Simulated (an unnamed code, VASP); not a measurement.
**KF: VASP beside the unnamed code**

```
K F
1.0
     0.00000    2.71054    3.11712
     2.52080    0.00000    3.11712
     2.52080    2.71054    0.00000
K F
1 1
Direct
  0.00000 0.00000 0.00000
  0.50000 0.50000 0.50000
```

Change from the starting cell: normal strain along x -0.0700, normal strain along z +0.1500.

Alike in both runs: task single point; functional PBE; k mesh 8 × 8 × 8; occupations gaussian, width 0.05 eV; no spin polarisation.

|  | VASP | unnamed code |
| --- | --- | --- |
| version | VASP 6.6.1 | unnamed code |
| potentials or method | VASP PAW PBE potentials, release 64 (K_sv, F) | scalar-relativistic, plane waves, PAW |
| plane-wave cutoff (eV) | 520 | 520 |
| valence electrons in the cell | 16 | 16 |

|  | VASP | unnamed code | unnamed code less VASP |
| --- | --- | --- | --- |
| gap on the k mesh at the Fermi level (eV) | 5.40 | 5.41 | +0.016 |
| least direct gap on the mesh (eV) | 5.40 | 5.41 | +0.016 |
| pressure (GPa) | 0.4 | 0.4 | -0.03 |
| traceless stress, the component that is largest in VASP (GPa) | 3.97 | 3.80 | -0.171 |

With one functional, cell and mesh, what is left measures potentials, basis and numerics.

Cost of the runs:

- unnamed code: 1.6 s of wall time on 1 thread of an Intel Xeon 6975P-C (Granite Rapids), started by `dft run input.yaml --threads 1 --pin off --max-ram 2048MiB --backend cpu --events-out ev --progress --plain --runs-dir out`.

Each run was timed once on a shared host, so it is rough. A time includes anything else that the run computed. The unnamed code was a development build.
